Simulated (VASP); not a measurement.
Input of a VASP 6.6.1 run:

Contents of INCAR:

```
PREC     = Accurate       # precision mode
ENCUT    = 400            # plane-wave cutoff, eV
EDIFF    = 1E-6           # SCF threshold, eV
ISMEAR   = 1              # smearing method
SIGMA    = 0.1            # smearing width, eV
LREAL    = F              # projectors in reciprocal space
LASPH    = T              # aspherical terms in the spheres
NELM     = 120            # most SCF steps
ALGO     = Normal         # electronic algorithm
ISIF     = 2              # what is computed and relaxed
LWAVE    = F              # write WAVECAR
LCHARG   = T              # write CHGCAR
LDIPOL   = T            
IDIPOL   = 3            
DIPOL    = 0.5 0.5 0.690
GGA      = PE             # functional
LELF     = T              # ELF
LVHAR    = T            
LVACPOTAV= T            
NBANDS   = 12             # bands
GGA_COMPAT= F            
NELMDL   = -8
```

File KPOINTS:

```
Automatic mesh
0
Gamma
  12 12 1
```

POSCAR

```
Al
1.0
    2.8758975697      0.0000000000      0.0000000000
    0.0000000000      2.8758975697      0.0000000000
    0.0000000000      0.0000000000     21.8579391474
Al
3
Direct
    0.5000000000      0.5000000000      0.5973919071
    0.0000000000      0.0000000000      0.6898061509
    0.5000000000      0.5000000000      0.7821849125
```

Potentials or basis: VASP PAW PBE potentials, release 64 (Al).

The run is started by

```bash
$ cat potpaw_PBE.64/Al/POTCAR > POTCAR
$ mpirun -np 1 vasp_std > vasp.out
```

Question: What does it give for the largest force?

Answer: 0.005 eV/Å.

Forces in eV/Å, atoms in the order of the input:
```
Al   0.000  0.000  0.005
Al   0.000  0.000 -0.002
Al   0.000  0.000 -0.003
```

Timing: the PBE single point behind this (3 atoms in its input) took 56 s on one MPI rank of Intel Xeon 6975P-C. The host was shared with other jobs.
